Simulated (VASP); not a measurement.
Write the native input for VASP 6.6.1 that does the following.

```
Task                   : single point
Functional             : PBEsol
Potentials or basis    : VASP PAW PBE potentials, release 64 (Eu, Se)
Cutoff                 : 520 eV
k mesh                 : 8 × 8 × 8
Occupations            : gaussian, width 0.05 eV
Spin                   : collinear spin, ferromagnetic start
Starting moments       : [7.06, 0.0, 0.0] μB
Dipole correction      : no
Further INCAR settings : ALGO = Normal; EDIFF = 1e-06; NBANDS = 26
```

The structure of EuSe2 lies in POSCAR:

```
EuSe2
1.0
    0.0000000000      3.4274080756      3.4274080756
    3.4274080756      0.0000000000      3.4274080756
    3.4274080756      3.4274080756      0.0000000000
Eu Se
1 2
Direct
    0.0000000000      0.0000000000      0.0000000000
    0.2383293734      0.2616706266      0.2616706266
    0.7500000000      0.7500000000      0.7500000000
```

This cell differs from its parent crystal: atom 2 (Se) moved 0.08 Å along x.

The input as run:

INCAR

```
PREC = Accurate
ENCUT = 520
EDIFF = 1E-6
ISMEAR = 0
SIGMA = 0.05
LREAL = False
LASPH = True
NELM = 150
ALGO = Normal
ISIF = 2
LWAVE = False
LCHARG = True
ISPIN = 2
MAGMOM = 7.06 0 0
LORBIT = 11
LMAXMIX = 6
GGA = PS
LELF = True
LVHAR = True
NBANDS = 26
```

KPOINTS

```
Automatic mesh
0
Gamma
  8 8 8
```

Potentials or basis: VASP PAW PBE potentials, release 64 (Eu, Se).

The run is started by

```console
$ cat potpaw_PBE.64/Eu/POTCAR potpaw_PBE.64/Se/POTCAR > POTCAR
$ mpirun -np 1 vasp_std > vasp.out
```

It gave:

```json
{
 "Pressure": "0.1 GPa",
 "Largest force": "0.290 eV/Å",
 "Net moment": "6.27 μB per cell",
 "Site moments": "Eu +6.29; Se -0.09 μB",
 "Valence electrons inside the program's atomic spheres": "Eu 14.61; Se 3.81"
}
```

Caveat: the cell differs from its parent crystal (atom 2 (Se) moved 0.08 Å along x); the PAW data sets were made with another functional, which shifts forces and pressure a little; a cell with one magnetic atom can't hold antiferromagnetic order, which such compounds often take.

Run time: 14 min on 1 thread of Intel Xeon 8481C, on a shared host, peak memory 0.49 GiB.
